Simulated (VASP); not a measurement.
Input of a VASP 6.6.1 run:

INCAR

```
PREC = Accurate
ENCUT = 520
EDIFF = 1E-6
ISMEAR = 0
SIGMA = 0.15
LREAL = False
LASPH = True
NELM = 100
ALGO = Normal
ISIF = 2
LWAVE = False
LCHARG = False
GGA = PE
IVDW = 12
NBANDS = 28
```

The input KPOINTS:

```
regular mesh
0
Gamma
  12 12 10
```

Contents of POSCAR:

```
SnO
1.0
    3.8370962941      0.0000000000      0.0000000000
    0.0000000000      3.8370962941     -0.1918548147
    0.0000000000     -0.2381064874      4.7621297486
Sn O
2 2
Direct
    0.0000000000      0.5000000000      0.2432421493
    0.5000000000      0.0000000000      0.7567578507
    0.0000000000      0.0000000000      0.0000000000
    0.5000000000      0.5000000000      0.0000000000
```

Potentials or basis: VASP PAW PBE potentials, release 64 (Sn_d, O).

Run with:

```sh
$ cat potpaw_PBE.64/Sn_d/POTCAR potpaw_PBE.64/O/POTCAR > POTCAR
$ mpirun -np 1 vasp_std > vasp.out
```

Question: Predict the dispersion energy per atom.

Answer: -0.235 eV.

Question: Predict the band gap on the k mesh.

Answer: 0.05 eV (least direct gap 1.87 eV).

Forces in eV/Å, atoms in the order of the input:
```
Sn   0.000  0.576  0.251
Sn   0.000 -0.576 -0.251
O    0.000 -0.370 -0.115
O    0.000  0.370  0.115
```

Caveat: the cell differs from its parent crystal (strain -0.1000 x Voigt [0, 0, 0, 1, 0, 0]); semilocal functionals underestimate gaps, and a narrow one can read as zero; spin-orbit coupling is left out, which moves the levels of the heavy elements. A k mesh can miss the band edges.

Time and hardware: the PBE+D3(BJ) single point behind this (4 atoms in its input) needed 13 min on one MPI rank of Intel Xeon Platinum 8488C (Sapphire Rapids). The host was shared, so the time is rough.
